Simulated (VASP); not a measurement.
Input of a VASP 6.6.1 run:

File INCAR:

```
ALGO = Normal
EDIFF = 1E-6
ENCUT = 520
ISIF = 2
ISMEAR = -1
LASPH = True
LCHARG = False
LREAL = False
LWAVE = False
NBANDS = 10
NELM = 100
PREC = Accurate
SIGMA = 0.1
```

The input KPOINTS:

```
k-points
0
Gamma
  13 13 13
```

File POSCAR:

```
Fe
1.0
   -1.3498227879      1.3498227879      1.3498227879
    1.3498227879     -1.3498227879      1.3498227879
    1.3498227879      1.3498227879     -1.3498227879
Fe
1
Direct
    0.0000000000      0.0000000000      0.0000000000
```

Potentials or basis: VASP PAW LDA potentials, release 64 (Fe).

Run with:

```console
$ cat potpaw_LDA.64/Fe/POTCAR > POTCAR
$ mpirun -np 1 vasp_std > vasp.out
```

**Question.** Estimate the pressure.

**Answer.** -0.1 GPa.

**Question.** Predict the band gap on the k mesh.

**Answer.** Zero (band 4 reaches 8.39 eV, above the bottom of band 5 at 6.12 eV).

Caveat: the run has no spin polarisation. Spin polarisation is off, so any magnetic state and its effect on volume and gap are missing.

Time and hardware: the LDA single point behind this took 5.8 s on one MPI rank of AMD EPYC 7R13 (Zen 3). The host was shared with other jobs, which can slow a run.
